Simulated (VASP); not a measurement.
# Sb (P6/mmm) in VASP: relaxation of cell and atoms with PBEsol

Aim: the relaxation of cell and atoms of Sb with PBEsol.

All numbers are computed with VASP 6.6.1; they aren't measurements. Logs are shortened: lines on timing, memory, paths and dates and some standing lists are left out, and cuts for length are marked.

### Step 1. The cell of the first run

The structure is hexagonal, space group P6/mmm (No. 191). Conventional cell: a = 4.203 Å, b = 4.203 Å, c = 2.606 Å, α = 90.00°, β = 90.00°, γ = 120.00°. Sb (site symmetry 6/mmm) has 14 Sb at 2.61 to 2.75 Å within 3.4 Å. Within 3.2 Å of Sb (site symmetry -6m2) lie 11 Sb at 2.43 to 2.75 Å.

This isn't the form of Sb at room conditions, which is rhombohedral.

### Step 2. Relaxation of cell and atoms, PBEsol, target pressure 220 GPa, at which the enthalpy is minimised

Input file INCAR:

```
  PREC = Accurate
  ENCUT = 500
  EDIFF = 1E-7
  ISMEAR = -1
  SIGMA = 0.05
  LREAL = False
  LASPH = True
  NELM = 120
  ALGO = Normal
  ISIF = 3
  LWAVE = False
  LCHARG = False
  GGA = PS
  IBRION = 2
  NSW = 60
  EDIFFG = -0.005
  PSTRESS = 2200.0
  GGA_COMPAT = False
  NELMIN = 4
```

Input file KPOINTS:

```
Automatic mesh
0
Gamma
  9 9 12
```

Input file POSCAR:

```
Sb
1.0
    4.2029806457      0.0000000000      0.0000000000
   -2.1014903228      3.6398880108      0.0000000000
    0.0000000000      0.0000000000      2.6058480003
Sb
3
Direct
    0.0000000000      0.0000000000      0.0000000000
    0.3333333333      0.6666666667      0.5000000000
    0.6666666667      0.3333333333      0.5000000000
```

Potentials or basis: VASP PAW PBE potentials, release 64 (Sb).

Started as:

```console
$ cat potpaw_PBE.64/Sb/POTCAR > POTCAR
$ mpirun -np 1 vasp_std > vasp.out
```

OUTCAR:

```text
PREC = Accurate
   ENCUT = 500
   EDIFF = 1E-7
   ISMEAR = -1
   LREAL = False
   LASPH = True
   NELM = 120
   ISIF = 3
   GGA = PS
   IBRION = 2
   NSW = 60
   EDIFFG = -0.005
   PSTRESS = 2200.0
   NELMIN = 4

 ion  position               nearest neighbor table
   1  0.000  0.000  0.000-   2 2.75   3 2.75   2 2.75   3 2.75   2 2.75   2 2.75   3 2.75   3 2.75
                             3 2.75   3 2.75   2 2.75   2 2.75
   2  0.333  0.667  0.500-   3 2.43   3 2.43   3 2.43   1 2.75   1 2.75   1 2.75   1 2.75   1 2.75
                             1 2.75   3 3.56   3 3.56   3 3.56   3 3.56   3 3.56   3 3.56
   3  0.667  0.333  0.500-   2 2.43   2 2.43   2 2.43   1 2.75   1 2.75   1 2.75   1 2.75   1 2.75
                             1 2.75   2 3.56   2 3.56   2 3.56   2 3.56   2 3.56   2 3.56

  LATTYP: Found a hexagonal cell.
 ALAT       =     4.2029806457
 C/A-ratio  =     0.6200000000

  Lattice vectors:

 A1 = (   4.2029806457,   0.0000000000,   0.0000000000)
 A2 = (  -2.1014903228,   3.6398880108,   0.0000000000)
 A3 = (   0.0000000000,   0.0000000000,   2.6058480003)

Analysis of symmetry for initial positions (statically):
=====================================================================
 Subroutine PRICEL returns:
 Original cell was already a primitive cell.

 Routine SETGRP: Setting up the symmetry group for a
 hexagonal supercell.

 Subroutine GETGRP returns: Found 24 space group operations
 (whereof 24 operations were pure point group operations)
 out of a pool of 24 trial point group operations.

The static configuration has the point symmetry D_6h.

Analysis of symmetry for dynamics (positions and initial velocities):
=====================================================================
 Subroutine PRICEL returns:
 Original cell was already a primitive cell.

 Routine SETGRP: Setting up the symmetry group for a
 hexagonal supercell.

 Subroutine GETGRP returns: Found 24 space group operations
 (whereof 24 operations were pure point group operations)
 out of a pool of 24 trial point group operations.

The dynamic configuration has the point symmetry D_6h.

 Subroutine INISYM returns: Found 24 space group operations
 (whereof 24 operations are pure point group operations),
 and found     1 'primitive' translations

----------------------------------------------------------------------------------------

                                     Primitive cell

  volume of cell :      39.8652

  direct lattice vectors                    reciprocal lattice vectors
     4.202980646  0.000000000  0.000000000     0.237926387  0.137366864  0.000000000
    -2.101490323  3.639888011  0.000000000     0.000000000  0.274733727  0.000000000
     0.000000000  0.000000000  2.605848000     0.000000000  0.000000000  0.383752237

  length of vectors
     4.202980646  4.202980646  2.605848000     0.274733727  0.274733727  0.383752237

  position of ions in fractional coordinates (direct lattice)
     0.000000000  0.000000000  0.000000000
     0.333333333  0.666666667  0.500000000
     0.666666667  0.333333333  0.500000000

  ion indices of the primitive-cell ions
   primitive index   ion index
                 1           1
                 2           2
                 3           3

----------------------------------------------------------------------------------------

 KPOINTS: Automatic mesh

Automatic generation of k-mesh.
 Grid dimensions read from file:
 generate k-points for:    9    9   12

 Generating k-lattice:

  Cartesian coordinates                     Fractional coordinates (reciprocal lattice)
     0.026436265  0.015262985  0.000000000     0.111111111  0.000000000  0.000000000
     0.000000000  0.030525970  0.000000000     0.000000000  0.111111111  0.000000000
     0.000000000  0.000000000  0.031979353     0.000000000  0.000000000  0.083333333

  Length of vectors
     0.030525970  0.030525970  0.031979353

  Shift w.r.t. Gamma in fractional coordinates (k-lattice)
     0.000000000  0.000000000  0.000000000

 Subroutine IBZKPT returns following result:
 ===========================================

 Found     84 irreducible k-points:

 Following reciprocal coordinates:
            Coordinates               Weight
  0.000000  0.000000  0.000000      1.000000
  0.111111 -0.000000  0.000000      6.000000
  0.222222 -0.000000  0.000000      6.000000
  0.333333 -0.000000  0.000000      6.000000
  0.444444 -0.000000  0.000000      6.000000
  0.111111  0.111111  0.000000      6.000000
[... 16 lines left out ...]
  0.333333  0.222222  0.083333     24.000000
  0.333333  0.333333  0.083333      4.000000
 [... further k-points ...]
   k-points           NKPTS =     84   k-points in BZ     NKDIM =     84   number of bands    NBANDS=     11
   number of dos      NEDOS =    301   number of ions     NIONS =      3
   total plane-waves  NPLWV =  20480
   dimension x,y,z NGX =    32 NGY =   32 NGZ =   20
   dimension x,y,z NGXF=    64 NGYF=   64 NGZF=   40
   ions per type =               3
   NGX,Y,Z   is equivalent  to a cutoff of  12.66, 12.66, 12.76 a.u.
   NGXF,Y,Z  is equivalent  to a cutoff of  25.31, 25.31, 25.52 a.u.
 SYSTEM =  unknown system
   PREC   = accura    normal or accurate (medium, high low for compatibility)
   ISTART =      0    job   : 0-new  1-cont  2-samecut
   ICHARG =      2    charge: 1-file 2-atom 10-const
   ISPIN  =      1    spin polarized calculation?
   LNONCOLLINEAR =      F non collinear calculations
   LSORBIT =      F    spin-orbit coupling
   LASPH  =      T    aspherical Exc in radial PAW
   ENCUT  =  500.0 eV  36.75 Ry    6.06 a.u.   7.66  7.66  4.75*2*pi/ulx,y,z
   NELM   =    120;   NELMIN=  4; NELMDL= -5     # of ELM steps
   EDIFF  = 0.1E-06   stopping-criterion for ELM
   LREAL  =      F    real-space projection
   EDIFFG = -.5E-02   stopping-criterion for IOM
   NSW    =     60    number of steps for IOM
   IBRION =      2    ionic relax: 0-MD 1-quasi-New 2-CG
   NFREE  =      1    steps in history (QN), initial steepest desc. (CG)
   ISIF   =      3    stress and relaxation
   ISYM   =      2    0-nonsym 1-usesym 2-fastsym
   POTIM  = 0.5000    time-step for ionic-motion
   TEBEG  =    0.0;   TEEND  =   0.0 temperature during run
   PSTRESS= 2200.0 pullay stress
   NELECT =      15.0000    total number of electrons
   NUPDOWN=      -1.0000    fix difference up-down
   EMIN   =  10.00;   EMAX   =-10.00  energy-range for DOS
   EFERMI =   0.00;   METHOD = LEGACY
   ISMEAR =    -1;   SIGMA  =   0.05  broadening in eV -4-tet -1-fermi 0-gaus
   EFERMI_NEDOS =   21; number of points for ismear=-14 and -15
   IALGO  =     38    algorithm
   IMIX   =      4    mixing-type and parameters
     AMIX     =   0.40;   BMIX     =  1.00
     AMIX_MAG =   1.60;   BMIX_MAG =  1.00
  volume/ion in A,a.u.               =      13.29        89.67
  Fermi-wavevector in a.u.,A,eV,Ry     =   1.181881  2.233431 19.005199  1.396843
  Thomas-Fermi vector in A             =   2.318146
   LORBIT       =      0    0 simple, 1 ext, 2 COOP (PROOUT), +10 PAW based schemes
   GGA     = PS    functional components
   LHFCALC =     F    Hartree Fock is set to
   AEXX    =    0.0000 exact exchange contribution
   IVDW    =     0    specifies the selected vdW correction
   LEPSILON=     F    determine dielectric tensor
   LRPA    =     F    only Hartree local field effects (RPA)
 conjugate gradient relaxation of ions
 non-spin polarized calculation
  energy-cutoff  :      500.00
  volume of cell :       39.87
 maximum number of plane-waves:      1054
 NGX is ok and might be reduce to    32

--------------------------------------- Ionic step        1  -------------------------------------------

 number of electron      15.0000000 magnetization

 Free energy of the ion-electron system (eV)
  ---------------------------------------------------
  ext. energy  EPLUGINS =         0.00000000
  ---------------------------------------------------
  free energy    TOTEN  =         1.52514890 eV

  energy without entropy =        1.53398688  energy(sigma->0) =        1.52956789

------------------------ aborting loop because EDIFF is reached ----------------------------------------

  FORCE on cell =-STRESS in cart. coord.  units (eV):
  Direction    XX          YY          ZZ          XY          YZ          ZX
  --------------------------------------------------------------------------------------
  -------------------------------------------------------------------------------------
  Total       59.5381920     59.5381920     51.4538156      0.0000000      0.0000000      0.0000000
  in kB     2392.8293815   2392.8293815   2067.9197306      0.0000000      0.0000000      0.0000000
  external PRESSURE =      84.5261646 kB  Pullay stress =    2200.0000000 kB
[... 100 lines left out ...]
  energy  without entropy=        0.2321432045  energy(sigma->0) =        0.22676378

  enthalpy is  TOTEN    =        56.1687341070 eV   P V=       55.9473497428

[... ionic steps 4 to 9 ...]

--------------------------------------- Ionic step       10  -------------------------------------------

 number of electron      15.0000000 magnetization

------------------------ aborting loop because EDIFF is reached ----------------------------------------
[... 73 lines left out ...]
--------------------------------------- Ionic step       12  -------------------------------------------

 number of electron      15.0000000 magnetization

 Free energy of the ion-electron system (eV)
  ---------------------------------------------------
  ext. energy  EPLUGINS =         0.00000000
  ---------------------------------------------------
  free energy    TOTEN  =         0.90857030 eV

  energy without entropy =        0.91649559  energy(sigma->0) =        0.91253294

 E-fermi :  21.4640     XC(G=0): -13.6160

 val. band max:       21.4576624582   @ k =   0.1111  -0.0000   0.4167
 cond. band min:      21.4740519030   @ k =   0.0000   0.0000   0.4167
 fundamental gap:      0.0163894448
 Fermi energy:        21.4639696300

 k-point     1 :       0.0000    0.0000    0.0000
  band No.  band energies     occupation
      1       0.1021      2.00000
      2      12.1902      2.00000
      3      12.2341      2.00000
      4      12.7367      2.00000
      5      12.7367      2.00000
      6      12.9427      2.00000
      7      12.9427      2.00000
      8      23.5373      0.00000
      9      28.6363      0.00000
     10      31.6682      0.00000
     11      32.4937      0.00000
[... 309 lines left out ...]
 k-point    24 :       0.3333    0.3333    0.0833
  band No.  band energies     occupation
      1       4.3842      2.00000
      2       4.3842      2.00000
      3       4.5421      2.00000
      4      16.8469      2.00000
      5      16.9820      2.00000
      6      16.9820      2.00000
      7      25.4086      0.00000
      8      25.4086      0.00000
      9      25.7713      0.00000
     10      26.1963      0.00000
     11      26.3463      0.00000

 [... further k-points ...]

------------------------ aborting loop because EDIFF is reached ----------------------------------------

  FORCE on cell =-STRESS in cart. coord.  units (eV):
  Direction    XX          YY          ZZ          XY          YZ          ZX
  --------------------------------------------------------------------------------------
  -------------------------------------------------------------------------------------
  Total       55.2240268     55.2240268     55.2253340      0.0000000     -0.0000000      0.0000000
  in kB     2200.1946265   2200.1946266   2200.2467070      0.0000001     -0.0000000      0.0000000
  external PRESSURE =       0.2119867 kB  Pullay stress =    2200.0000000 kB
[... 22 lines left out ...]
  energy  without entropy=        0.9164955850  energy(sigma->0) =        0.91253294

  enthalpy is  TOTEN    =        56.1277120107 eV   P V=       55.2191417144

 reached required accuracy - stopping structural energy minimisation
```

Wall time 3.5 min (1 thread of Intel Xeon (Emerald Rapids), shared host); peak memory 0.18 GiB.

What came out:

```yaml
Free_energy: 0.9086 eV
Relaxed_volume: 13.40 Å³/atom
Relaxed_cell: a = 4.281 Å, b = 4.281 Å, c = 2.533 Å, α = 90.00°, β = 90.00°, γ = 120.00°
Space_group_after_relaxing_to_0.1_Å: P6/mmm (No. 191)
Energy_change_on_relaxing_the_run_minimises_the_enthalpy: -205.5 meV/atom
Ionic_steps: 12
Pressure_after_relaxing: 220.0 GPa
```

The path:
| step | energy change (eV) | largest force (eV/Å) | pressure (GPa) | volume (Å³) |
| --- | --- | --- | --- | --- |
| 1 | 0.0000 | 0.0000 | 228.45 | 39.87 |
| 2 | -4.2916 | 0.0000 | 160.27 | 43.81 |
| 3 | -1.3038 | 0.0000 | 209.49 | 40.74 |
| 4 | 3.6079 | 0.0000 | 279.62 | 37.93 |
| 5 | -0.8064 | 0.0000 | 217.14 | 40.35 |
| 6 | -0.6726 | 0.0000 | 219.17 | 40.25 |
| 7 | -0.6432 | 0.0000 | 219.62 | 40.23 |
| 8 | -0.6291 | 0.0000 | 219.83 | 40.22 |
| 9 | -0.5400 | 0.0000 | 221.18 | 40.16 |
| 10 | -0.6037 | 0.0000 | 220.22 | 40.20 |
| 11 | -0.6596 | 0.0000 | 219.37 | 40.25 |
| 12 | -0.6166 | 0.0000 | 220.02 | 40.21 |

Final structure:
```
Sb
1.0
     4.28132    0.00000    0.00000
    -2.14066    3.70773    0.00000
     0.00000    0.00000    2.53333
Sb
3
Direct
  0.00000 0.00000 0.00000
  0.33333 0.66667 0.50000
  0.66667 0.33333 0.50000
```

Levels at points of the mesh, in eV from the Fermi level:
| k point | band 6 | band 7 | band 8 | band 9 | band 10 | band 11 |
| --- | --- | --- | --- | --- | --- | --- |
| (0.00, 0.00, 0.00) | -8.52 | -8.52 | 2.07 | 7.17 | 10.20 | 11.03 |
| (0.00, 0.00, 0.50) | -4.23 | -2.66 | -2.66 | -2.34 | -1.25 | -0.97 |

Caveat: the cell is relaxed towards a set pressure, so the run minimises the enthalpy, not the energy; the highest band is partly filled, so the run has too few bands; the PAW data sets were made with another functional, which shifts forces and pressure a little; spin-orbit coupling is left out, which moves the levels of the heavy elements.
